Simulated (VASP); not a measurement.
# Si (Ibca) in VASP: a series of runs, part 2 of 2

VASP 6.6.1. Earlier steps stand in the parts before.

### 3 Single point, LDA (strain +0.000 along x and y, -0.030 along z)

The input, INCAR:

```
SYSTEM = Si
PREC = Accurate
ENCUT = 520
EDIFF = 1E-6
ISMEAR = 0
SIGMA = 0.15
LREAL = .FALSE.
LASPH = .TRUE.
NELM = 100
ALGO = Fast
ISIF = 2
LWAVE = .FALSE.
LCHARG = .FALSE.
GGA = CA
NBANDS = 26
```

The input, KPOINTS:

```
regular mesh
0
G
  8 8 8
  0 0 0
```

The input, POSCAR:

```
Si
1.0
   -3.2836945433      3.2836945433      3.1851837070
    3.2836945433     -3.2836945433      3.1851837070
    3.2836945433      3.2836945433     -3.1851837070
Si
8
Direct
    0.2044837085      0.2044837085      0.2044837085
    0.5000000000      0.0000000000      0.2955162915
    0.2955162915      0.5000000000      0.0000000000
    0.0000000000      0.2955162915      0.5000000000
    0.7955162915      0.7955162915      0.7955162915
    0.5000000000      0.0000000000      0.7044837085
    0.7044837085      0.5000000000      0.0000000000
    0.0000000000      0.7044837085      0.5000000000
```

Potentials or basis: VASP PAW LDA potentials, release 64 (Si).

Launch:

```console
$ cat potpaw_LDA.64/Si/POTCAR > POTCAR
$ mpirun -np 1 vasp_std > vasp.out
```

OUTCAR:

```text
SYSTEM = Si
   PREC = Accurate
   ENCUT = 520
   EDIFF = 1E-6
   ISMEAR = 0
   LREAL = .FALSE.
   LASPH = .TRUE.
   NELM = 100
   ISIF = 2
   GGA = CA

 ion  position               nearest neighbor table
   1  0.204  0.204  0.204-   5 2.30   3 2.31   4 2.34   2 2.36
   2  0.500  0.000  0.296-   6 2.30   4 2.31   3 2.34   1 2.36
   3  0.296  0.500  0.000-   7 2.30   1 2.31   2 2.34   4 2.36
   4  0.000  0.296  0.500-   8 2.30   2 2.31   1 2.34   3 2.36
   5  0.796  0.796  0.796-   1 2.30   7 2.31   8 2.34   6 2.36
   6  0.500  0.000  0.704-   2 2.30   8 2.31   7 2.34   5 2.36
   7  0.704  0.500  0.000-   3 2.30   5 2.31   6 2.34   8 2.36
   8  0.000  0.704  0.500-   4 2.30   6 2.31   5 2.34   7 2.36

  LATTYP: Found a body centered tetragonal cell.
 ALAT       =     6.5673890866
 C/A-ratio  =     0.9700000000

  Lattice vectors:

 A1 = (  -3.2836945433,   3.2836945433,   3.1851837070)
 A2 = (   3.2836945433,  -3.2836945433,   3.1851837070)
 A3 = (   3.2836945433,   3.2836945433,  -3.1851837070)

Analysis of symmetry for initial positions (statically):
=====================================================================
 Subroutine PRICEL returns:
 Original cell was already a primitive cell.

 Routine SETGRP: Setting up the symmetry group for a
 body centered tetragonal supercell.

 Subroutine GETGRP returns: Found  8 space group operations
 (whereof  2 operations were pure point group operations)
 out of a pool of 16 trial point group operations.

The static configuration has the point symmetry S_2 .
 The point group associated with its full space group is D_2h.

Analysis of symmetry for dynamics (positions and initial velocities):
=====================================================================
 Subroutine PRICEL returns:
 Original cell was already a primitive cell.

 Routine SETGRP: Setting up the symmetry group for a
 body centered tetragonal supercell.

[... 142 lines left out ...]
   GGA     = CA    functional components
   LHFCALC =     F    Hartree Fock is set to
   AEXX    =    0.0000 exact exchange contribution
   IVDW    =     0    specifies the selected vdW correction
   LEPSILON=     F    determine dielectric tensor
   LRPA    =     F    only Hartree local field effects (RPA)
 non-spin polarized calculation
 RMM-DIIS sequential band-by-band and
 Gauss-broadening in eV      SIGMA  =   0.15
  energy-cutoff  :      520.00
  volume of cell :      137.38
 maximum number of plane-waves:      3730
 NGX is ok and might be reduce to    42

 number of electron      31.9999998 magnetization

 Free energy of the ion-electron system (eV)
  ---------------------------------------------------
  ext. energy  EPLUGINS =         0.00000000
  ---------------------------------------------------
  free energy    TOTEN  =       -46.61986683 eV

  energy without entropy =      -46.60882309  energy(sigma->0) =      -46.61434496

 E-fermi :   7.7095     XC(G=0): -10.3454

 val. band max:        7.7008595869   @ k =  -0.1250   0.5000   0.1250
 cond. band min:       7.7646190499   @ k =   0.5000  -0.0000  -0.3750
 fundamental gap:      0.0637594630
 Fermi energy:         7.7094848170

 k-point     1 :       0.0000    0.0000    0.0000
  band No.  band energies     occupation
      1      -5.3792      2.00000
      2      -0.7037      2.00000
      3      -0.5221      2.00000
      4      -0.3023      2.00000
      5      -0.2338      2.00000
      6       1.0832      2.00000
[... 685 lines left out ...]
     25      11.9468      0.00000
     26      12.3144      0.00000

 [... further k-points ...]

------------------------ aborting loop because EDIFF is reached ----------------------------------------

  FORCE on cell =-STRESS in cart. coord.  units (eV):
  Direction    XX          YY          ZZ          XY          YZ          ZX
  --------------------------------------------------------------------------------------
  -------------------------------------------------------------------------------------
  Total        1.6121691      1.6399707      5.7334812     -0.0000000      0.0000000      0.0000000
  in kB       18.8018762     19.1261113     66.8665617     -0.0000000      0.0000000      0.0000000
  external PRESSURE =      34.9315164 kB  Pullay stress =       0.0000000 kB

 VOLUME and BASIS-vectors are now :
 -----------------------------------------------------------------------------
  energy-cutoff  :      520.00
  volume of cell :      137.38
      direct lattice vectors                 reciprocal lattice vectors
    -3.283694543  3.283694543  3.185183707     0.000000000  0.152267513  0.156976817
     3.283694543 -3.283694543  3.185183707     0.152267513  0.000000000  0.156976817
     3.283694543  3.283694543 -3.185183707     0.152267513  0.152267513  0.000000000

 POSITION                                       TOTAL-FORCE (eV/Angst)
 -----------------------------------------------------------------------------------
      0.67146      0.67146      0.65132         0.026594      0.277537     -0.035433
     -0.67146      2.61223      0.65132        -0.026594     -0.277537     -0.035433
      0.67146     -0.67146      2.53387         0.026594     -0.277537      0.035433
      2.61223      0.67146     -0.65132        -0.026594      0.277537      0.035433
      2.61223      2.61223      2.53387        -0.026594     -0.277537      0.035433
      0.67146      3.95516     -0.65132         0.026594      0.277537      0.035433
     -0.67146      0.67146      3.83650        -0.026594      0.277537     -0.035433
      3.95516     -0.67146      0.65132         0.026594     -0.277537     -0.035433
 -----------------------------------------------------------------------------------
    total drift:                               -0.000000     -0.000000     -0.000000

  FREE ENERGIE OF THE ION-ELECTRON SYSTEM (eV)
  ---------------------------------------------------
  free  energy   TOTEN  =       -46.6198668318 eV

  energy  without entropy=      -46.6088230859  energy(sigma->0) =      -46.61434496
```

OSZICAR:

```text
N       E                     dE             d eps       ncg     rms          rms(c)
DAV:   1     0.554292918060E+02    0.55429E+02   -0.12274E+04  4940   0.103E+03
DAV:   2    -0.427075684168E+02   -0.98137E+02   -0.90563E+02  6150   0.147E+02
DAV:   3    -0.475187292005E+02   -0.48112E+01   -0.47071E+01  6578   0.295E+01
[... 11 lines left out ...]
RMM:  15    -0.466198843629E+02    0.85554E-05   -0.28802E-06  4320   0.771E-03    0.681E-02
RMM:  16    -0.466198816633E+02    0.26996E-05   -0.73977E-07  3506   0.391E-03    0.700E-02
RMM:  17    -0.466198686516E+02    0.13012E-04   -0.18752E-05  6341   0.150E-02    0.856E-02
RMM:  18    -0.466198671260E+02    0.15256E-05   -0.13909E-06  3121   0.557E-03    0.418E-02
RMM:  19    -0.466198668318E+02    0.29411E-06   -0.49837E-07  3013   0.348E-03
   1 F= -.46619867E+02 E0= -.46614345E+02  d E =-.110437E-01
```

It took 7.8 min on 1 thread of Oxide Virtual Turin-like, shared host; peak memory 0.31 GiB.

Results:

- Free energy: -46.6199 eV
- Pressure: 3.5 GPa
- Largest force: 0.281 eV/Å
- Band gap on the k mesh: zero (bands 16 and 17 overlap by 0.27 eV)

Forces in eV/Å, atoms in the order of the input:
```
Si   0.027  0.278 -0.035
Si  -0.027 -0.278 -0.035
Si   0.027 -0.278  0.035
Si  -0.027  0.278  0.035
Si  -0.027 -0.278  0.035
Si   0.027  0.278  0.035
Si  -0.027  0.278 -0.035
Si   0.027 -0.278 -0.035
```

Levels at points of the mesh, in eV from the Fermi level:
| k point | band 12 | band 13 | band 14 | band 15 | band 16 | band 17 | band 18 | band 19 | band 20 | band 21 |
| --- | --- | --- | --- | --- | --- | --- | --- | --- | --- | --- |
| (0.00, 0.00, 0.00) | -4.31 | -4.28 | -1.58 | -1.47 | -0.68 | 1.50 | 1.55 | 2.21 | 3.76 | 3.81 |
| (0.50, 0.00, 0.00) | -2.68 | -2.18 | -2.18 | -1.46 | -1.46 | 0.50 | 0.50 | 2.00 | 2.00 | 2.14 |
| (0.50, 0.00, 0.50) | -2.77 | -2.11 | -2.11 | -1.28 | -1.28 | 0.23 | 0.23 | 2.10 | 2.10 | 2.19 |
| (0.50, 0.50, 0.00) | -2.69 | -2.21 | -2.21 | -1.26 | -1.26 | 0.33 | 0.33 | 2.08 | 2.08 | 2.35 |
| (0.50, 0.50, 0.50) | -2.69 | -2.67 | -0.62 | 0.14 | 0.27 | 0.43 | 2.72 | 2.84 | 2.92 | 3.02 |

Caveat: the cell differs from its parent crystal (strain +0.000 along x and y, -0.030 along z); the cell stands under pressure; semilocal functionals underestimate gaps, and a narrow one can read as zero.

### 4 Single point, LDA (strain -0.015 along x and y, +0.000 along z)

The input, INCAR:

```
SYSTEM = Si
  PREC = Accurate
  ENCUT = 520
  EDIFF = 1E-6
  ISMEAR = 0
  SIGMA = 0.15
  LREAL = .False.
  LASPH = .True.
  NELM = 60
  ALGO = Fast
  ISIF = 2
  LWAVE = .False.
  LCHARG = .True.
  GGA = CA
  LELF = .True.
  LVHAR = .True.
  NBANDS = 26
```

The input, KPOINTS:

```
regular mesh
0
Gamma
  8 8 8
  0 0 0
```

Edit POSCAR of step 3 so:

```diff
@@ -2,5 +2,5 @@
 1.0
-   -3.2836945433      3.2836945433      3.1851837070
-    3.2836945433     -3.2836945433      3.1851837070
-    3.2836945433      3.2836945433     -3.1851837070
+   -3.2344391252      3.2344391252      3.2836945433
+    3.2344391252     -3.2344391252      3.2836945433
+    3.2344391252      3.2344391252     -3.2836945433
 Si
```

Launch:

```console
$ cat potpaw_LDA.64/Si/POTCAR > POTCAR
$ mpirun -np 1 vasp_std > vasp.out
```

Run time: 9.2 min. Hardware: 1 thread of Oxide Virtual Turin-like, shared host; peak memory 0.31 GiB.

Results (log left out):

```yaml
Free_energy: -46.6519 eV
Pressure: 3.5 GPa
Largest_force: 0.192 eV/Å
Band_gap_on_the_k_mesh: zero (bands 16 and 17 overlap by 0.23 eV)
```

Forces on the atoms (eV/Å):
```
Si   0.124 -0.006  0.147
Si  -0.124  0.006  0.147
Si   0.124  0.006 -0.147
Si  -0.124 -0.006 -0.147
Si  -0.124  0.006 -0.147
Si   0.124 -0.006 -0.147
Si  -0.124 -0.006  0.147
Si   0.124  0.006  0.147
```

Stress tensor (GPa, compression positive):
```
4.26 0.00 0.00
0.00 4.27 0.00
0.00 0.00 1.83
```

Levels at points of the mesh, in eV from the Fermi level:
| k point | band 14 | band 15 | band 16 | band 17 | band 18 | band 19 |
| --- | --- | --- | --- | --- | --- | --- |
| (0.00, 0.00, 0.00) | -1.56 | -1.42 | -0.79 | 1.52 | 1.84 | 1.86 |
| (0.50, 0.00, 0.00) | -2.17 | -1.28 | -1.28 | 0.27 | 0.27 | 2.12 |
| (0.00, 0.50, 0.00) | -2.21 | -1.37 | -1.37 | 0.40 | 0.40 | 2.09 |
| (0.50, 0.50, 0.00) | -2.18 | -1.38 | -1.38 | 0.35 | 0.35 | 2.04 |
| (0.50, 0.50, 0.50) | -0.63 | 0.20 | 0.27 | 0.35 | 2.86 | 2.87 |

Caveat: the cell differs from its parent crystal (strain -0.015 along x and y, +0.000 along z); the cell stands under pressure; semilocal functionals underestimate gaps, and a narrow one can read as zero.

### 5 Single point, LDA (strain +0.000 along x and y, -0.015 along z)

The input, INCAR:

```
SYSTEM = Si
PREC     = Accurate       ! precision mode
ENCUT    = 520            ! plane-wave cutoff, eV
EDIFF    = 1E-6           ! SCF threshold, eV
ISMEAR   = 0              ! smearing method
SIGMA    = 0.15           ! smearing width, eV
LREAL    = .False.        ! projectors in reciprocal space
LASPH    = .True.         ! aspherical terms in the spheres
NELM     = 60             ! most SCF steps
ALGO     = Fast           ! electronic algorithm
ISIF     = 2              ! what is computed and relaxed
LWAVE    = .False.        ! write WAVECAR
LCHARG   = .False.        ! write CHGCAR
NBANDS   = 26             ! bands
```

KPOINTS is that of step 4.

Edit POSCAR of step 4 so:

```diff
@@ -2,5 +2,5 @@
 1.0
-   -3.2344391252      3.2344391252      3.2836945433
-    3.2344391252     -3.2344391252      3.2836945433
-    3.2344391252      3.2344391252     -3.2836945433
+   -3.2836945433      3.2836945433      3.2344391252
+    3.2836945433     -3.2836945433      3.2344391252
+    3.2836945433      3.2836945433     -3.2344391252
 Si
```

Launch:

```console
$ cat potpaw_LDA.64/Si/POTCAR > POTCAR
$ mpirun -np 1 vasp_std > vasp.out
```

It took 6.6 min on 1 thread of Oxide Virtual Turin-like, shared host; peak memory 0.32 GiB.

The run converged. Its results:

| Quantity | Value |
| --- | --- |
| Free energy | -46.6858 eV |
| Pressure | 1.7 GPa |
| Largest force | 0.138 eV/Å |
| Band gap on the k mesh | zero (bands 16 and 17 overlap by 0.22 eV) |

Forces in eV/Å, atoms in the order of the input:
```
Si   0.018  0.136 -0.009
Si  -0.018 -0.136 -0.009
Si   0.018 -0.136  0.009
Si  -0.018  0.136  0.009
Si  -0.018 -0.136  0.009
Si   0.018  0.136  0.009
Si  -0.018  0.136 -0.009
Si   0.018 -0.136 -0.009
```

Stress tensor (GPa, compression positive):
```
0.96 0.00 0.00
0.00 0.97 0.00
0.00 0.00 3.30
```

Levels at points of the mesh, in eV from the Fermi level:
| k point | band 14 | band 15 | band 16 | band 17 | band 18 | band 19 |
| --- | --- | --- | --- | --- | --- | --- |
| (0.00, 0.00, 0.00) | -1.53 | -1.45 | -0.78 | 1.61 | 1.63 | 1.95 |
| (0.50, 0.00, 0.00) | -2.17 | -1.39 | -1.39 | 0.42 | 0.42 | 2.04 |
| (0.50, 0.00, 0.50) | -2.14 | -1.30 | -1.30 | 0.29 | 0.29 | 2.08 |
| (0.50, 0.50, 0.00) | -2.18 | -1.29 | -1.29 | 0.34 | 0.34 | 2.07 |
| (0.50, 0.50, 0.50) | -0.64 | 0.19 | 0.26 | 0.33 | 2.81 | 2.90 |

Caveat: the cell differs from its parent crystal (strain +0.000 along x and y, -0.015 along z); semilocal functionals underestimate gaps, and a narrow one can read as zero.

### 6 The runs side by side

```tsv
cell	gap on the mesh (eV)	pressure (GPa)	largest force (eV/Å)
a = 5.574 Å, angles 109.1, 109.1, 110.3°, 8 atoms	none	7.3	0.33
a = 5.631 Å, angles 108.7, 108.7, 111.1°, 8 atoms	none	3.5	0.28
a = 5.631 Å, angles 109.9, 109.9, 108.7°, 8 atoms	none	3.5	0.19
a = 5.659 Å, angles 109.1, 109.1, 110.3°, 8 atoms	none	1.7	0.14
```

Alike in all rows: task single point; level LDA; potentials or basis VASP PAW LDA potentials, release 64 (Si); no spin polarisation; k mesh 8 × 8 × 8; cutoff (eV) 520; smearing gaussian 0.15 eV.

Caveats: semilocal functionals underestimate gaps, and a narrow one can read as zero; the cell stands under pressure (at least some runs).

Total energies depend on the potentials used, so only differences within one code and one set of settings carry meaning.

The gap in the log of VASP goes by the Fermi energy; the results here count the filled bands.